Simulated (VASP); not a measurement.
# CoPbF6 (P1) in VASP: single point with PBE+U

Aim: the single point of CoPbF6 with PBE+U.

All numbers are computed with VASP 6.6.1; they aren't measurements. Logs are shortened: lines on timing, memory, paths and dates and some standing lists are left out, and cuts for length are marked.

### 1 The cell of the first run

The typed cell holds 8 atoms: a = 5.211 Å, b = 5.236 Å, c = 5.603 Å, α = 117.67°, β = 117.83°, γ = 60.03°.

### 2 Single point, PBE+U

File POSCAR:

```
CoPbF6
1.0
    2.6004650000      4.5160860000     -0.0034470000
   -2.6255050000      4.5305430000      0.0062980000
   -0.0004750000     -3.0140490000      4.7229690000
Pb F Co
1 6 1
Direct
    0.4933690000      0.4090850000      0.4887970000
    0.2357570000      0.5693910000      0.7685710000
    0.9319570000      0.2290370000      0.7780370000
    0.5960210000      0.9285020000      0.7506740000
    0.7484780000      0.3476540000      0.2010000000
    0.0191070000      0.7480970000      0.2156010000
    0.4031270000      0.0751990000      0.2597410000
    0.0056600000      0.0176000000      0.0042440000
```

File INCAR.step1:

```
SYSTEM = CoPbF6
PREC = Accurate
ENCUT = 520
EDIFF = 1E-6
ISMEAR = 0
SIGMA = 0.0355
LREAL = .FALSE.
LASPH = .TRUE.
NELM = 150
ALGO = Normal
ISIF = 2
LWAVE = .FALSE.
LCHARG = .TRUE.
LMAXMIX = 4
LDAU = .TRUE.
LDAUTYPE = 2
LDAUL = -1 -1 2
LDAUU = 0 0 6.96
LDAUJ = 0 0 0
LDAUPRINT = 1
GGA = PE
NBANDS = 42
```

File KPOINTS.step1:

```
Automatic mesh
0
Gamma
  4 4 4
  0.5 0 0
```

File INCAR.step2:

```
SYSTEM = CoPbF6
PREC = Accurate
ENCUT = 520
EDIFF = 1E-6
ISMEAR = -5
SIGMA = 0.0355
LREAL = .FALSE.
LASPH = .TRUE.
NELM = 150
ALGO = Normal
ISIF = 2
LWAVE = .FALSE.
LCHARG = .FALSE.
LMAXMIX = 4
LDAU = .TRUE.
LDAUTYPE = 2
LDAUL = -1 -1 2
LDAUU = 0 0 6.96
LDAUJ = 0 0 0
LDAUPRINT = 1
GGA = PE
LORBIT = 11
NBANDS = 42
NEDOS = 1001
ICHARG = 11
```

File KPOINTS.step2:

```
Automatic mesh
0
G
  6 6 6
  0 0 0
```

Potentials or basis: VASP PAW PBE potentials, release 64 (Pb_d, F, Co).

Run with:

```console
cat potpaw_PBE.64/Pb_d/POTCAR potpaw_PBE.64/F/POTCAR potpaw_PBE.64/Co/POTCAR > POTCAR
cp INCAR.step1 INCAR
cp KPOINTS.step1 KPOINTS
mpirun -np 1 vasp_std > vasp.out
cp INCAR.step2 INCAR
cp KPOINTS.step2 KPOINTS
mpirun -np 1 vasp_std > vasp.out
```

OUTCAR:

```text
SYSTEM = CoPbF6
   PREC = Accurate
   ENCUT = 520
   EDIFF = 1E-6
   ISMEAR = -5
   LREAL = .FALSE.
   LASPH = .TRUE.
   NELM = 150
   ISIF = 2
   GGA = PE
   LORBIT = 11
   ICHARG = 11

 ion  position               nearest neighbor table
   1  0.493  0.409  0.489-   7 1.76   3 2.13   2 2.14   5 2.36   6 2.49   4 2.62   8 3.41   8 3.54

   2  0.236  0.569  0.769-   8 2.12   1 2.14
   3  0.932  0.229  0.778-   8 1.84   1 2.13
   4  0.596  0.929  0.751-   8 2.08   1 2.62
   5  0.748  0.348  0.201-   8 1.81   1 2.36
   6  0.019  0.748  0.216-   8 2.19   1 2.49
   7  0.403  0.075  0.260-   1 1.76   8 1.97
   8  0.006  0.018  0.004-   5 1.81   3 1.84   7 1.97   4 2.08   2 2.12   6 2.19   1 3.41   1 3.54

  LATTYP: Found a triclinic cell.
 ALAT       =     5.2363284890
 B/A-ratio  =     0.9952168351
 C/A-ratio  =     1.0728817926
 COS(alpha) =     0.0001211355
 COS(beta)  =     0.4689335821
 COS(gamma) =     0.4995885863

  Lattice vectors:

 A1 = (   2.6255050000,  -4.5305430000,  -0.0062980000)
 A2 = (  -2.6004650000,  -4.5160860000,   0.0034470000)
 A3 = (   2.6259800000,  -1.5164940000,  -4.7292670000)

Analysis of symmetry for initial positions (statically):
=====================================================================
 Subroutine PRICEL returns:
 Original cell was already a primitive cell.

 Routine SETGRP: Setting up the symmetry group for a
 triclinic supercell.

 Subroutine GETGRP returns: Found  1 space group operations
 (whereof  1 operations were pure point group operations)
 out of a pool of  2 trial point group operations.

The static configuration has the point symmetry C_1 .

Analysis of symmetry for dynamics (positions and initial velocities):
=====================================================================
 Subroutine PRICEL returns:
 Original cell was already a primitive cell.

[... 186 lines left out ...]
  o =  0.3087  v =  0.0328 -0.0734 -0.0406 -0.7941  0.6010  0.0000  0.0000  0.0000  0.0000  0.0000      0.0000  0.0000  0.0000  0.0000  0.0000  0.0000  0.0000  0.0000  0.0000  0.0000
  o =  0.3087  v =  0.0000  0.0000  0.0000  0.0000  0.0000  0.0328 -0.0734 -0.0406 -0.7941  0.6010      0.0000  0.0000  0.0000  0.0000  0.0000  0.0000  0.0000  0.0000  0.0000  0.0000
  o =  0.9846  v =  0.0000  0.0000  0.0000  0.0000  0.0000  0.1110 -0.1664  0.4046  0.5380  0.7119      0.0000  0.0000  0.0000  0.0000  0.0000  0.0000  0.0000  0.0000  0.0000  0.0000
  o =  0.9846  v =  0.1110 -0.1664  0.4046  0.5380  0.7119  0.0000  0.0000  0.0000  0.0000  0.0000      0.0000  0.0000  0.0000  0.0000  0.0000  0.0000  0.0000  0.0000  0.0000  0.0000
  o =  0.9875  v =  0.0000  0.0000  0.0000  0.0000  0.0000 -0.4613  0.2709  0.8023 -0.2086 -0.1631      0.0000  0.0000  0.0000  0.0000  0.0000  0.0000  0.0000  0.0000  0.0000  0.0000
  o =  0.9875  v = -0.4613  0.2709  0.8023 -0.2086 -0.1631  0.0000  0.0000  0.0000  0.0000  0.0000      0.0000  0.0000  0.0000  0.0000  0.0000  0.0000  0.0000  0.0000  0.0000  0.0000
  o =  0.9900  v =  0.0000  0.0000  0.0000  0.0000  0.0000 -0.6718  0.4742 -0.4323  0.1906  0.3172      0.0000  0.0000  0.0000  0.0000  0.0000  0.0000  0.0000  0.0000  0.0000  0.0000
  o =  0.9900  v = -0.6718  0.4742 -0.4323  0.1906  0.3172  0.0000  0.0000  0.0000  0.0000  0.0000      0.0000  0.0000  0.0000  0.0000  0.0000  0.0000  0.0000  0.0000  0.0000  0.0000

 number of electron      64.9999998 magnetization

 Free energy of the ion-electron system (eV)
  ---------------------------------------------------
  ext. energy  EPLUGINS =         0.00000000
  ---------------------------------------------------
  free energy    TOTEN  =       -29.38136877 eV

  energy without entropy =      -29.38136877  energy(sigma->0) =      -29.38136877

 E-fermi :   1.2384     XC(G=0):  -9.4920

 val. band max:        1.2438018294   @ k =  -0.3333  -0.1667   0.3333
 cond. band min:       1.2322152541   @ k =  -0.3333   0.3333   0.3333
 fundamental gap:     -0.0115865753
 Fermi energy:         1.2383671068

 k-point     1 :       0.0000    0.0000    0.0000
  band No.  band energies     occupation
      1     -24.4623      2.00000
      2     -22.0184      2.00000
      3     -21.2736      2.00000
      4     -20.9428      2.00000
      5     -19.8564      2.00000
      6     -19.6960      2.00000
[... 1069 lines left out ...]
     41      12.6470      0.00000
     42      13.3738      0.00000

 [... further k-points ...]

------------------------ aborting loop because EDIFF is reached ----------------------------------------

  FORCE on cell =-STRESS in cart. coord.  units (eV):
  Direction    XX          YY          ZZ          XY          YZ          ZX
  --------------------------------------------------------------------------------------
  -------------------------------------------------------------------------------------
  Total        0.0718434      5.2009267      7.7255985     -4.2025081      8.2379498     -4.6305166
  in kB        1.0308040     74.6225402    110.8463580    -60.2972985    118.1975394    -66.4383340
  external PRESSURE =      62.1665674 kB  Pullay stress =       0.0000000 kB

 VOLUME and BASIS-vectors are now :
 -----------------------------------------------------------------------------
  energy-cutoff  :      520.00
  volume of cell :      111.67
      direct lattice vectors                 reciprocal lattice vectors
     2.600465000  4.516086000 -0.003447000     0.191791416  0.111046928  0.070885916
    -2.625505000  4.530543000  0.006298000    -0.190916918  0.109987862  0.070171564
    -0.000475000 -3.014049000  4.722969000     0.000394561 -0.000065621  0.211689385

 POSITION                                       TOTAL-FORCE (eV/Angst)
 -----------------------------------------------------------------------------------
      0.20870      2.60822      2.30945        -5.686014      9.326575      6.128060
     -0.88223      1.32784      3.63271        -1.462966      0.220391      0.894039
      1.82181      2.90142      3.67287         1.065060      0.010392      0.674097
     -0.88821      4.63573      3.54920         1.007902      0.973538      0.422705
      1.03353      4.34943      0.94893         0.095316      0.413329      0.512773
     -1.91455      2.82574      1.02292         0.252404      1.536856      0.052369
      0.85076      1.37838      1.22583         3.707806     -8.434361     -7.478651
     -0.03149      0.09251      0.02014         1.020491     -4.046720     -1.205392
 -----------------------------------------------------------------------------------
    total drift:                               -0.000404      0.001173      0.000178

  FREE ENERGIE OF THE ION-ELECTRON SYSTEM (eV)
  ---------------------------------------------------
  free  energy   TOTEN  =       -29.3813687698 eV

  energy  without entropy=      -29.3813687698  energy(sigma->0) =      -29.38136877

 total charge

# of ion       s       p       d       tot
------------------------------------------
    1        1.203   0.698  10.037  11.938
    2        1.745   4.298   0.000   6.043
    3        1.747   4.332   0.000   6.079
    4        1.744   4.254   0.000   5.998
    5        1.744   4.316   0.000   6.061
    6        1.742   4.261   0.000   6.003
    7        1.757   4.417   0.000   6.174
    8        0.307   0.416   7.064   7.787
--------------------------------------------------
tot         11.989  26.993  17.101  56.083
```

OSZICAR.step1:

```text
N       E                     dE             d eps       ncg     rms          rms(c)
DAV:   1     0.871125657514E+03    0.87113E+03   -0.32214E+04  2688   0.174E+03
DAV:   2     0.839961464586E+02   -0.78713E+03   -0.72635E+03  2974   0.490E+02
DAV:   3    -0.292443700948E+02   -0.11324E+03   -0.10907E+03  3066   0.211E+02
[... 17 lines left out ...]
DAV:  21    -0.293813963815E+02   -0.12183E-04   -0.14457E-05  3454   0.567E-02    0.718E-03
DAV:  22    -0.293814009521E+02   -0.45706E-05   -0.67637E-06  3138   0.265E-02    0.582E-03
DAV:  23    -0.293814080130E+02   -0.70609E-05   -0.10495E-05  3422   0.575E-02    0.716E-03
DAV:  24    -0.293814110027E+02   -0.29897E-05   -0.75839E-06  3226   0.373E-02    0.574E-03
DAV:  25    -0.293814117421E+02   -0.73941E-06   -0.25077E-06  2286   0.200E-02
   1 F= -.29381412E+02 E0= -.29378891E+02  d E =-.504240E-02
```

Run time: 7.2 min. Hardware: 1 thread of Intel Xeon 6975P-C (Granite Rapids), shared host; peak memory 0.56 GiB.

What came out:

* Valence electrons inside the program's atomic spheres: Pb 11.94; F 6.04, 6.08, 6.00, 6.06, 6.17 (each value once); Co 7.79

Eigenvalues of the final occupation matrices:
```csv
site,spin,trace,eigenvalues
site 8 d,1,3.54,0.27 0.31 0.98 0.99 0.99
site 8 d,2,3.54,0.27 0.31 0.98 0.99 0.99
```

Caveat: the k points lie up to 0.37 Å⁻¹ apart; spin-orbit coupling is left out, which moves the levels of the heavy elements; an odd number of electrons without spin polarisation forces a metal; a magnetic or distorted state may lie lower; the run has no spin polarisation; U without spin polarisation on a metal has little footing. Spin polarisation is off, so any magnetic state and its effect on volume and gap are missing.
